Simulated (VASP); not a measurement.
# In3Cu (Pm-3m) in VASP: notebook, part 2 of 2

VASP 6.6.1. Earlier steps stand in the parts before.

## Step 3: Single point, LDA

This run uses another cell than the first one, of 19.07 Å³/atom.

Contents of INCAR:

```
SYSTEM = In3Cu
ALGO = Normal
EDIFF = 1E-6
ENCUT = 600
GGA_COMPAT = .FALSE.
ISIF = 2
ISMEAR = -1
LASPH = .TRUE.
LCHARG = .TRUE.
LELF = .TRUE.
LREAL = .FALSE.
LVHAR = .TRUE.
LWAVE = .FALSE.
NBANDS = 33
NELM = 120
PREC = Accurate
SIGMA = 0.1
```

Contents of KPOINTS:

```
k-points
0
G
  5 5 5
  0 0 0
```

Contents of POSCAR:

```
In3Cu
1.0
    4.2406609174      0.0000000000      0.0000000000
    0.0000000000      4.2406609174      0.0000000000
    0.0000000000      0.0000000000      4.2406609174
Cu In
1 3
Direct
    0.0000000000      0.0000000000      0.0000000000
    0.0000000000      0.5000000000      0.5000000000
    0.5000000000      0.0000000000      0.5000000000
    0.5000000000      0.5000000000      0.0000000000
```

Potentials or basis: VASP PAW LDA potentials, release 64 (Cu, In_d).

Run with:

```console
cat potpaw_LDA.64/Cu/POTCAR potpaw_LDA.64/In_d/POTCAR > POTCAR
mpirun -np 1 vasp_std > vasp.out
```

OUTCAR:

```text
SYSTEM = In3Cu
   EDIFF = 1E-6
   ENCUT = 600
   ISIF = 2
   ISMEAR = -1
   LASPH = .TRUE.
   LREAL = .FALSE.
   NELM = 120
   PREC = Accurate

 ion  position               nearest neighbor table
   1  0.000  0.000  0.000-   2 3.00   3 3.00   4 3.00   2 3.00   3 3.00   2 3.00   4 3.00   2 3.00
                             3 3.00   4 3.00   3 3.00   4 3.00
   2  0.000  0.500  0.500-   1 3.00   3 3.00   4 3.00   1 3.00   4 3.00   1 3.00   3 3.00   1 3.00
                             3 3.00   4 3.00   4 3.00   3 3.00
   3  0.500  0.000  0.500-   1 3.00   2 3.00   4 3.00   1 3.00   4 3.00   2 3.00   4 3.00   4 3.00
                             1 3.00   2 3.00   1 3.00   2 3.00
   4  0.500  0.500  0.000-   1 3.00   2 3.00   3 3.00   2 3.00   3 3.00   1 3.00   3 3.00   3 3.00
                             1 3.00   2 3.00   2 3.00   1 3.00

  LATTYP: Found a simple cubic cell.
 ALAT       =     4.2406609174

  Lattice vectors:

 A1 = (   4.2406609174,   0.0000000000,   0.0000000000)
 A2 = (   0.0000000000,   4.2406609174,   0.0000000000)
 A3 = (   0.0000000000,   0.0000000000,   4.2406609174)

Analysis of symmetry for initial positions (statically):
=====================================================================
 Subroutine PRICEL returns:
[... 163 lines left out ...]
 cond. band min:       9.5522309800   @ k =   0.2000   0.2000   0.0000
 fundamental gap:      0.2634445740
 Fermi energy:         9.5084461279

 k-point     1 :       0.0000    0.0000    0.0000
  band No.  band energies     occupation
      1      -5.9800      2.00000
      2      -5.9148      2.00000
      3      -5.9148      2.00000
      4      -5.9148      2.00000
      5      -5.5899      2.00000
      6      -5.5899      2.00000
[... 349 lines left out ...]
     32      20.0114      0.00000
     33      20.0471      0.00000

------------------------ aborting loop because EDIFF is reached ----------------------------------------

  FORCE on cell =-STRESS in cart. coord.  units (eV):
  Direction    XX          YY          ZZ          XY          YZ          ZX
  --------------------------------------------------------------------------------------
  -------------------------------------------------------------------------------------
  Total        2.4380046      2.4380046      2.4380046      0.0000000     -0.0000000      0.0000000
  in kB       51.2205752     51.2205752     51.2205752      0.0000000     -0.0000000      0.0000000
  external PRESSURE =      51.2205752 kB  Pullay stress =       0.0000000 kB

 VOLUME and BASIS-vectors are now :
 -----------------------------------------------------------------------------
  energy-cutoff  :      600.00
  volume of cell :       76.26
      direct lattice vectors                 reciprocal lattice vectors
     4.240660917  0.000000000  0.000000000     0.235812299  0.000000000  0.000000000
     0.000000000  4.240660917  0.000000000     0.000000000  0.235812299  0.000000000
     0.000000000  0.000000000  4.240660917     0.000000000  0.000000000  0.235812299

 POSITION                                       TOTAL-FORCE (eV/Angst)
 -----------------------------------------------------------------------------------
      0.00000      0.00000      0.00000         0.000000      0.000000      0.000000
      0.00000      2.12033      2.12033         0.000000      0.000000      0.000000
      2.12033      0.00000      2.12033         0.000000      0.000000      0.000000
      2.12033      2.12033      0.00000         0.000000      0.000000      0.000000
 -----------------------------------------------------------------------------------
    total drift:                                0.000000      0.000000      0.000000

  FREE ENERGIE OF THE ION-ELECTRON SYSTEM (eV)
  ---------------------------------------------------
  free  energy   TOTEN  =       -13.4980940345 eV

  energy  without entropy=      -13.4354048253  energy(sigma->0) =      -13.46674943
```

OSZICAR:

```text
N       E                     dE             d eps       ncg     rms          rms(c)
DAV:   1     0.498601833224E+03    0.49860E+03   -0.25834E+04   676   0.262E+03
DAV:   2     0.440199119880E+02   -0.45458E+03   -0.44290E+03   660   0.519E+02
DAV:   3    -0.123445886579E+02   -0.56365E+02   -0.54838E+02   758   0.207E+02
DAV:   4    -0.145999805804E+02   -0.22554E+01   -0.22452E+01   797   0.482E+01
DAV:   5    -0.146902997849E+02   -0.90319E-01   -0.90301E-01  1059   0.887E+00    0.122E+01
DAV:   6    -0.156812822310E+02   -0.99098E+00   -0.21908E+01   769   0.824E+01    0.930E+00
DAV:   7    -0.135641865190E+02    0.21171E+01   -0.61411E+00   873   0.453E+01    0.373E+00
DAV:   8    -0.137421000160E+02   -0.17791E+00   -0.23801E+00   900   0.261E+01    0.407E+00
DAV:   9    -0.134942108120E+02    0.24789E+00   -0.95986E-01   897   0.179E+01    0.536E-01
DAV:  10    -0.134982696122E+02   -0.40588E-02   -0.67696E-02   924   0.279E+00    0.490E-01
DAV:  11    -0.134986450991E+02   -0.37549E-03   -0.28331E-03  1060   0.298E-01    0.712E-01
DAV:  12    -0.134981377561E+02    0.50734E-03   -0.27458E-04   906   0.207E-01    0.431E-01
DAV:  13    -0.134980984872E+02    0.39269E-04   -0.91884E-05   803   0.181E-01    0.248E-01
DAV:  14    -0.134981072191E+02   -0.87318E-05   -0.10466E-05   726   0.564E-02    0.163E-01
DAV:  15    -0.134980982693E+02    0.89498E-05   -0.82491E-06   802   0.656E-02    0.608E-02
DAV:  16    -0.134980943948E+02    0.38744E-05   -0.75236E-06   686   0.502E-02    0.110E-02
DAV:  17    -0.134980940345E+02    0.36032E-06   -0.99705E-07   452   0.133E-02
   1 F= -.13498094E+02 E0= -.13466749E+02  d E =-.626892E-01
```

It took 34 s on 1 thread of Intel Xeon 8481C, shared host; peak memory 0.18 GiB.

What came out:

```yaml
Free_energy: -13.4981 eV
Pressure: 5.1 GPa
Band_gap_on_the_k_mesh: zero (bands 25 and 26 overlap by 3.22 eV)
```

Levels at points of the mesh, in eV from the Fermi level:
```csv
k point,band 23,band 24,band 25,band 26,band 27,band 28
"(0.00, 0.00, 0.00)",-2.47,-2.47,-0.38,-0.38,0.67,5.45
```

Caveat: the cell stands under pressure; spin-orbit coupling is left out, which moves the levels of the heavy elements.

## Step 4: Relaxation of cell and atoms, LDA

This run uses another cell than the first one, of 22.48 Å³/atom.

Contents of INCAR:

```
SYSTEM = In3Cu
PREC = Accurate
ENCUT = 600
EDIFF = 1E-7
ISMEAR = -1
SIGMA = 0.1
LREAL = .FALSE.
LASPH = .TRUE.
NELM = 120
ALGO = Normal
ISIF = 3
LWAVE = .FALSE.
LCHARG = .FALSE.
GGA = CA
IBRION = 2
NSW = 60
EDIFFG = -0.03
GGA_COMPAT = .FALSE.
NELMIN = 4
```

Contents of KPOINTS:

```
Automatic mesh
0
G
  5 5 5
  0 0 0
```

Contents of POSCAR:

```
In3Cu
1.0
    4.4800000000      0.0000000000      0.0000000000
    0.0000000000      4.4800000000      0.0000000000
    0.0000000000      0.0000000000      4.4800000000
Cu In
1 3
Direct
    0.0000000000      0.0000000000      0.0000000000
    0.0000000000      0.5000000000      0.5000000000
    0.5000000000      0.0000000000      0.5000000000
    0.5000000000      0.5000000000      0.0000000000
```

Run with:

```console
cat potpaw_LDA.64/Cu/POTCAR potpaw_LDA.64/In_d/POTCAR > POTCAR
mpirun -np 1 vasp_std > vasp.out
```

Wall time 1.9 min (1 thread of Intel Xeon 8481C, shared host); peak memory 0.19 GiB.

Results (log left out):

| Property | Result |
| --- | --- |
| Free energy | -13.5870 eV |
| Relaxed volume | 20.45 Å³/atom |
| Relaxed cell | a = 4.341 Å, b = 4.341 Å, c = 4.341 Å, α = 90.00°, β = 90.00°, γ = 90.00° |
| Space group after relaxing (to 0.1 Å) | Pm-3m (No. 221) |
| Energy gained by relaxing | 30.8 meV/atom |
| Ionic steps | 2 |
| Pressure after relaxing | 0.2 GPa |
| Band gap on the k mesh | zero (bands 25 and 26 overlap by 3.07 eV) |

Step by step:
```tsv
step	energy change (eV)	largest force (eV/Å)	pressure (GPa)	volume (Å³)
1	0.0000	0.0000	-4.59	89.92
2	-0.1230	0.0000	0.18	81.79
```

Final structure:
```
Cu In
1.0
     4.34081    0.00000    0.00000
     0.00000    4.34081    0.00000
     0.00000    0.00000    4.34081
Cu In
1 3
Direct
  0.00000 0.00000 0.00000
  0.00000 0.50000 0.50000
  0.50000 0.00000 0.50000
  0.50000 0.50000 0.00000
```

Levels at points of the mesh, in eV from the Fermi level:
```
           k point  band 22  band 23  band 24  band 25  band 26  band 27  band 28  band 29
(0.00, 0.00, 0.00)    -2.17    -2.17    -2.17    -0.56    -0.56     0.62     5.28     5.28
```

Caveat: spin-orbit coupling is left out, which moves the levels of the heavy elements.

## Step 5: Single point, LDA

This run uses another cell than the first one, of 30.11 Å³/atom.

Contents of INCAR:

```
PREC = Accurate
ENCUT = 600
EDIFF = 1E-6
ISMEAR = -1
SIGMA = 0.1
LREAL = False
LASPH = True
NELM = 120
ALGO = Normal
ISIF = 2
LWAVE = False
LCHARG = True
GGA = CA
LELF = True
LVHAR = True
NBANDS = 33
GGA_COMPAT = False
```

Contents of KPOINTS:

```
Automatic mesh
0
Gamma
  5 5 5
```

Contents of POSCAR:

```
In3Cu
1.0
    4.9386522633      0.0000000000      0.0000000000
    0.0000000000      4.9386522633      0.0000000000
    0.0000000000      0.0000000000      4.9386522633
Cu In
1 3
Direct
    0.0000000000      0.0000000000      0.0000000000
    0.5000000000      0.0000000000      0.0000000000
    0.0000000000      0.0000000000      0.5000000000
    0.0000000000      0.5000000000      0.0000000000
```

Run with:

```console
cat potpaw_LDA.64/Cu/POTCAR potpaw_LDA.64/In_d/POTCAR > POTCAR
mpirun -np 1 vasp_std > vasp.out
```

Wall time 60 s (1 thread of Intel Xeon 8481C, shared host); peak memory 0.22 GiB.

It converged, with:

* Free energy: -13.0428 eV
* Pressure: 0.1 GPa
* Band gap on the k mesh: zero (bands 25 and 26 overlap by 2.54 eV)

Levels at points of the mesh, in eV from the Fermi level:
```csv
k point,band 21,band 22,band 23,band 24,band 25,band 26,band 27,band 28,band 29,band 30
"(0.00, 0.00, 0.00)",-4.06,-2.09,-2.09,-2.09,-1.41,-1.41,1.66,3.74,3.74,3.74
```

Caveat: spin-orbit coupling is left out, which moves the levels of the heavy elements.

## Step 6: Summary

```tsv
task	cell	gap on the mesh (eV)	pressure (GPa)
single point	a = 4.165 Å, 4 atoms, atomic positions A	none	10.2
single point	a = 4.241 Å, 4 atoms, atomic positions A	none	5.1
relaxation of cell and atoms	relaxed from a = 4.480 Å, 4 atoms, atomic positions A	none	0.2
single point	a = 4.939 Å, 4 atoms, atomic positions B	none	0.1
```

Alike in all rows: level LDA; potentials or basis VASP PAW LDA potentials, release 64 (Cu, In_d); no spin polarisation; k mesh 5 × 5 × 5; cutoff (eV) 600; smearing fermi-dirac 0.1 eV.

Caveats: spin-orbit coupling is left out, which moves the levels of the heavy elements; the cell stands under pressure (at least some runs).

Total energies depend on the potentials used, so only differences within one code and one set of settings carry meaning.

The gap in the log of VASP goes by the Fermi energy; the results here count the filled bands.